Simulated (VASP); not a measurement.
# NaC3 (P6/mmm) in VASP: notebook

NaC3 is run at these levels: PBE; tasks: single point, relaxation of cell and atoms.

Everything below comes from runs of VASP 6.6.1. Logs are shortened: lines on timing, memory, paths and dates and some standing lists are left out, and cuts for length are marked.

## 1. The cell of the first run

Symmetry: P6/mmm, No. 191, hexagonal system. Conventional cell: a = 4.376 Å, b = 4.376 Å, c = 4.960 Å, α = 90.00°, β = 90.00°, γ = 120.00°. Na (site symmetry -6m2) has 3 Na at 2.53 Å and 12 C at 2.88 Å within 3.3 Å. Within 1.9 Å of C (site symmetry m2m) lie 3 C at 1.46 Å.

## 2. Single point, PBE

INCAR reads:

```
ALGO     = Normal         # electronic algorithm
EDIFF    = 1E-6           # SCF threshold, eV
ENCUT    = 1130           # plane-wave cutoff, eV
GGA      = PE             # functional
GGA_COMPAT= False        
ISIF     = 2              # what is computed and relaxed
ISMEAR   = 0              # smearing method
LASPH    = True           # aspherical terms in the spheres
LCHARG   = False          # write CHGCAR
LREAL    = False          # projectors in reciprocal space
LWAVE    = False          # write WAVECAR
NBANDS   = 31             # bands
NELM     = 120            # most SCF steps
PREC     = Accurate       # precision mode
SIGMA    = 0.1            # smearing width, eV
```

KPOINTS reads:

```
k-points
0
Gamma
  6 6 6
```

POSCAR reads:

```
NaC3
1.0
    4.3757327296     -0.0000000030      0.0000000000
   -2.1878663622      3.7894957055      0.0000000000
    0.0000000000      0.0000000000      4.9604847988
Na C
2 6
Direct
    0.3333333333      0.6666666667      0.5000000000
    0.6666666667      0.3333333333      0.5000000000
    0.0000000000      0.6669045618      0.0000000000
    0.6669045618      0.0000000000      0.0000000000
    0.3330954382      0.3330954382      0.0000000000
    0.6669045618      0.6669045618      0.0000000000
    0.3330954382      0.0000000000      0.0000000000
    0.0000000000      0.3330954382      0.0000000000
```

Potentials or basis: VASP PAW PBE potentials, release 64 (Na_sv, C).

Launch:

```bash
cat potpaw_PBE.64/Na_sv/POTCAR potpaw_PBE.64/C/POTCAR > POTCAR
mpirun -np 1 vasp_std > vasp.out
```

OUTCAR:

```text
EDIFF = 1E-6
   ENCUT = 1130
   GGA = PE
   ISIF = 2
   ISMEAR = 0
   LASPH = True
   LREAL = False
   NELM = 120
   PREC = Accurate

 ion  position               nearest neighbor table
   1  0.333  0.667  0.500-
   2  0.667  0.333  0.500-
   3  0.000  0.667  0.000-   7 1.46   6 1.46   8 1.46
   4  0.667  0.000  0.000-   6 1.46   8 1.46   7 1.46
   5  0.333  0.333  0.000-   7 1.46   8 1.46   6 1.46
   6  0.667  0.667  0.000-   4 1.46   3 1.46   5 1.46
   7  0.333  0.000  0.000-   5 1.46   3 1.46   4 1.46
   8  0.000  0.333  0.000-   4 1.46   5 1.46   3 1.46

  LATTYP: Found a hexagonal cell.
 ALAT       =     4.3757327296
 C/A-ratio  =     1.1336352344

  Lattice vectors:

 A1 = (   4.3757327296,  -0.0000000030,   0.0000000000)
 A2 = (  -2.1878663622,   3.7894957055,   0.0000000000)
 A3 = (   0.0000000000,   0.0000000000,   4.9604847988)

Analysis of symmetry for initial positions (statically):
=====================================================================
 Subroutine PRICEL returns:
 Original cell was already a primitive cell.

 Routine SETGRP: Setting up the symmetry group for a
 hexagonal supercell.

 Subroutine GETGRP returns: Found 24 space group operations
 (whereof 24 operations were pure point group operations)
 out of a pool of 24 trial point group operations.

The static configuration has the point symmetry D_6h.

Analysis of symmetry for dynamics (positions and initial velocities):
=====================================================================
 Subroutine PRICEL returns:
 Original cell was already a primitive cell.

 Routine SETGRP: Setting up the symmetry group for a
 hexagonal supercell.

 Subroutine GETGRP returns: Found 24 space group operations
 (whereof 24 operations were pure point group operations)
 out of a pool of 24 trial point group operations.

The dynamic configuration has the point symmetry D_6h.

 Subroutine INISYM returns: Found 24 space group operations
 (whereof 24 operations are pure point group operations),
 and found     1 'primitive' translations

----------------------------------------------------------------------------------------

                                     Primitive cell
[... 104 lines left out ...]
   LREAL  =      F    real-space projection
   EDIFFG = 0.1E-04   stopping-criterion for IOM
   NSW    =      0    number of steps for IOM
   IBRION =     -1    ionic relax: 0-MD 1-quasi-New 2-CG
   NFREE  =      0    steps in history (QN), initial steepest desc. (CG)
   ISIF   =      2    stress and relaxation
   ISYM   =      2    0-nonsym 1-usesym 2-fastsym
   POTIM  = 0.5000    time-step for ionic-motion
   TEBEG  =    0.0;   TEEND  =   0.0 temperature during run
   PSTRESS=    0.0 pullay stress
   NELECT =      42.0000    total number of electrons
   NUPDOWN=      -1.0000    fix difference up-down
   EMIN   =  10.00;   EMAX   =-10.00  energy-range for DOS
   EFERMI =   0.00;   METHOD = LEGACY
   ISMEAR =     0;   SIGMA  =   0.10  broadening in eV -4-tet -1-fermi 0-gaus
   EFERMI_NEDOS =   21; number of points for ismear=-14 and -15
   IALGO  =     38    algorithm
   IMIX   =      4    mixing-type and parameters
     AMIX     =   0.40;   BMIX     =  1.00
     AMIX_MAG =   1.60;   BMIX_MAG =  1.00
  volume/ion in A,a.u.               =      10.28        69.38
  Fermi-wavevector in a.u.,A,eV,Ry     =   1.308496  2.472699 23.295384  1.712162
  Thomas-Fermi vector in A             =   2.439159
   LORBIT       =      0    0 simple, 1 ext, 2 COOP (PROOUT), +10 PAW based schemes
   GGA     = PE    functional components
   LHFCALC =     F    Hartree Fock is set to
   AEXX    =    0.0000 exact exchange contribution
   IVDW    =     0    specifies the selected vdW correction
   LEPSILON=     F    determine dielectric tensor
   LRPA    =     F    only Hartree local field effects (RPA)
 non-spin polarized calculation
 Gauss-broadening in eV      SIGMA  =   0.10
  energy-cutoff  :     1130.00
  volume of cell :       82.25
 maximum number of plane-waves:      7122
 NGX is ok and might be reduce to    48

 number of electron      41.9999998 magnetization

 Free energy of the ion-electron system (eV)
  ---------------------------------------------------
  ext. energy  EPLUGINS =         0.00000000
  ---------------------------------------------------
  free energy    TOTEN  =       -56.07596507 eV

  energy without entropy =      -56.07079299  energy(sigma->0) =      -56.07337903

 E-fermi :   6.2261     XC(G=0): -10.0525

 val. band max:        6.2072711519   @ k =   0.1667   0.0000   0.0000
 cond. band min:       6.3372113464   @ k =   0.0000   0.0000   0.5000
 fundamental gap:      0.1299401945
 Fermi energy:         6.2261336236

 k-point     1 :       0.0000    0.0000    0.0000
  band No.  band energies     occupation
      1     -48.3213      2.00000
      2     -48.2119      2.00000
      3     -20.4191      2.00000
      4     -20.4191      2.00000
      5     -20.1796      2.00000
      6     -20.0564      2.00000
[... 805 lines left out ...]
     30      13.5205      0.00000
     31      14.0168      0.00000

 [... further k-points ...]

------------------------ aborting loop because EDIFF is reached ----------------------------------------

  FORCE on cell =-STRESS in cart. coord.  units (eV):
  Direction    XX          YY          ZZ          XY          YZ          ZX
  --------------------------------------------------------------------------------------
  -------------------------------------------------------------------------------------
  Total       -0.0047703     -0.0047703     -0.0946258     -0.0000000     -0.0000000      0.0000000
  in kB       -0.0929176     -0.0929176     -1.8431628     -0.0000000     -0.0000000      0.0000000
  external PRESSURE =      -0.6763327 kB  Pullay stress =       0.0000000 kB

 VOLUME and BASIS-vectors are now :
 -----------------------------------------------------------------------------
  energy-cutoff  :     1130.00
  volume of cell :       82.25
      direct lattice vectors                 reciprocal lattice vectors
     4.375732730 -0.000000003  0.000000000     0.228533154  0.131943678  0.000000000
    -2.187866362  3.789495705  0.000000000     0.000000000  0.263887355  0.000000000
     0.000000000  0.000000000  4.960484799     0.000000000  0.000000000  0.201593199

 POSITION                                       TOTAL-FORCE (eV/Angst)
 -----------------------------------------------------------------------------------
      0.00000      2.52633      2.48024         0.000000      0.000000      0.000000
      2.18787      1.26317      2.48024        -0.000000      0.000000     -0.000000
     -1.45910      2.52723      0.00000         0.008534     -0.014781      0.000000
      2.91820     -0.00000      0.00000        -0.017068      0.000000      0.000000
      0.72877      1.26226      0.00000         0.008534      0.014781     -0.000000
      1.45910      2.52723      0.00000        -0.008534     -0.014781      0.000000
      1.45754     -0.00000      0.00000         0.017068     -0.000000     -0.000000
     -0.72877      1.26226      0.00000        -0.008534      0.014781     -0.000000
 -----------------------------------------------------------------------------------
    total drift:                                0.000000      0.000000     -0.000000

  FREE ENERGIE OF THE ION-ELECTRON SYSTEM (eV)
  ---------------------------------------------------
  free  energy   TOTEN  =       -56.0759650709 eV

  energy  without entropy=      -56.0707929920  energy(sigma->0) =      -56.07337903
```

It took 2.8 min on 1 thread of AMD EPYC 7R13 (Zen 3), shared host; peak memory 0.4 GiB.

What came out:

```
Free energy            : -56.0760 eV
Pressure               : -0.1 GPa
Largest force          : 0.017 eV/Å
Band gap on the k mesh : zero (bands 21 and 22 overlap by 3.97 eV)
```

Forces on the atoms (eV/Å):
```
Na   0.000  0.000  0.000
Na   0.000  0.000  0.000
C    0.009 -0.015  0.000
C   -0.017  0.000  0.000
C    0.009  0.015  0.000
C   -0.009 -0.015  0.000
C    0.017  0.000  0.000
C   -0.009  0.015  0.000
```

Stress tensor (GPa, compression positive):
```
-0.01  0.00  0.00
 0.00 -0.01  0.00
 0.00  0.00 -0.18
```

Levels at points of the mesh, in eV from the Fermi level:
```
           k point  band 19  band 20  band 21  band 22  band 23  band 24
(0.00, 0.00, 0.00)    -2.18    -1.84    -1.84    -1.61    -1.61     6.30
(0.50, 0.00, 0.00)    -6.75    -3.99    -0.11     0.19     0.63     4.39
(0.00, 0.00, 0.50)    -1.94    -1.94    -1.80    -1.80     0.11     3.72
(0.50, 0.00, 0.50)    -7.06    -4.11    -0.57     2.24     2.93     4.21
```

## 3. Relaxation of cell and atoms, PBE

This run uses another cell than the first one, of 6.53 Å³/atom.

INCAR reads:

```
  PREC = Accurate
  ENCUT = 1130
  EDIFF = 1E-7
  ISMEAR = 0
  SIGMA = 0.1
  LREAL = False
  LASPH = True
  NELM = 120
  ALGO = Normal
  ISIF = 3
  LWAVE = False
  LCHARG = False
  GGA = PE
  IBRION = 2
  NSW = 90
  EDIFFG = -0.04
  GGA_COMPAT = False
  NELMIN = 4
```

KPOINTS reads:

```
Automatic mesh
0
Gamma
  6 6 6
```

POSCAR reads:

```
NaC3
1.0
    4.2539479900      0.0000000000      0.0000000000
   -2.1269739900      3.6840270200      0.0000000000
    0.0000000000      0.0000000000      3.3326681100
Na C
2 6
Direct
    0.3333333300      0.6666666700      0.5000000000
    0.6666666700      0.3333333300      0.5000000000
    0.0000000000      0.6666666700      0.0000000000
    0.6666666700      0.0000000000      0.0000000000
    0.3333333300      0.3333333300      0.0000000000
    0.6666666700      0.6666666700      0.0000000000
    0.3333333300      0.0000000000      0.0000000000
    0.0000000000      0.3333333300      0.0000000000
```

Potentials or basis: VASP PAW PBE potentials, release 64 (Na_sv, C).

Launch:

```bash
cat potpaw_PBE.64/Na_sv/POTCAR potpaw_PBE.64/C/POTCAR > POTCAR
mpirun -np 1 vasp_std > vasp.out
```

Run time: 21 min. Hardware: 1 thread of Intel Xeon Platinum 8259CL at 2.50GHz (Skylake/Cascade Lake), shared host; peak memory 0.35 GiB.

It converged, with:

- Free energy: -55.8674 eV
- Relaxed volume: 9.72 Å³/atom
- Relaxed cell: a = 4.386 Å, b = 4.386 Å, c = 4.670 Å, α = 90.00°, β = 90.00°, γ = 120.00°
- Space group after relaxing (to 0.1 Å): P6/mmm (No. 191)
- Energy gained by relaxing: 597.4 meV/atom
- Ionic steps: 14
- Pressure after relaxing: 0.2 GPa
- Band gap on the k mesh: zero (bands 21 and 22 overlap by 4.17 eV)

Stress tensor (GPa, compression positive):
```
0.19 0.00 0.00
0.00 0.19 0.00
0.00 0.00 0.26
```

Step by step:
| step | energy change (eV) | largest force (eV/Å) | pressure (GPa) | volume (Å³) |
| --- | --- | --- | --- | --- |
| 1 | 0.0000 | 0.9877 | 79.86 | 52.23 |
| 2 | -1.9408 | 0.9390 | -28.01 | 80.81 |
| 3 | -3.1841 | 0.9960 | -2.80 | 67.24 |
| 4 | -4.4118 | 0.6089 | 1.16 | 70.31 |
| 5 | -4.4701 | 1.7127 | 4.69 | 71.36 |
| 6 | -4.4413 | 2.7638 | 5.16 | 76.07 |
| 7 | -4.6956 | 0.5235 | 3.69 | 73.64 |
| 8 | -4.7632 | 0.1712 | -1.33 | 77.13 |
| 9 | -4.7645 | 0.0676 | -2.78 | 78.22 |
| 10 | -4.7653 | 0.1040 | -2.28 | 77.83 |
| 11 | -4.7726 | 0.3929 | 0.97 | 77.85 |
| 12 | -4.7775 | 0.1794 | -0.33 | 77.85 |
| 13 | -4.7751 | 0.2752 | 1.09 | 77.66 |
| 14 | -4.7792 | 0.0013 | 0.21 | 77.78 |

Final structure:
```xyz
8
Lattice="4.3855 0.0000 0.0000 -2.1928 3.7980 0.0000 0.0000 0.0000 4.6696" Properties=species:S:1:pos:R:3 pbc="T T T"
Na    0.0000    2.5320    2.3348
Na    2.1928    1.2660    2.3348
C    -1.4623    2.5328    0.0000
C     0.7318    3.7980    0.0000
C     0.7305    1.2652    4.6696
C     1.4623    2.5328    0.0000
C     1.4609    0.0000    0.0000
C     3.6551    1.2652    0.0000
```

Levels at points of the mesh, in eV from the Fermi level:
```tsv
k point	band 18	band 19	band 20	band 21	band 22	band 23	band 24	band 25
(0.00, 0.00, 0.00)	-4.51	-2.24	-2.24	-1.96	-1.95	-1.95	6.20	6.20
(0.50, 0.00, 0.00)	-7.08	-7.04	-4.35	-0.41	0.33	0.85	3.99	4.02
(0.00, 0.00, 0.50)	-4.51	-2.38	-2.38	-2.23	-2.23	0.76	4.69	6.21
(0.50, 0.00, 0.50)	-7.59	-7.45	-4.52	-1.01	2.81	3.60	3.72	3.87
```

Caveat: the volume moved by over 15 % at a fixed basis, so the end points are rough.

The gap in the log of VASP goes by the Fermi energy; the results here count the filled bands.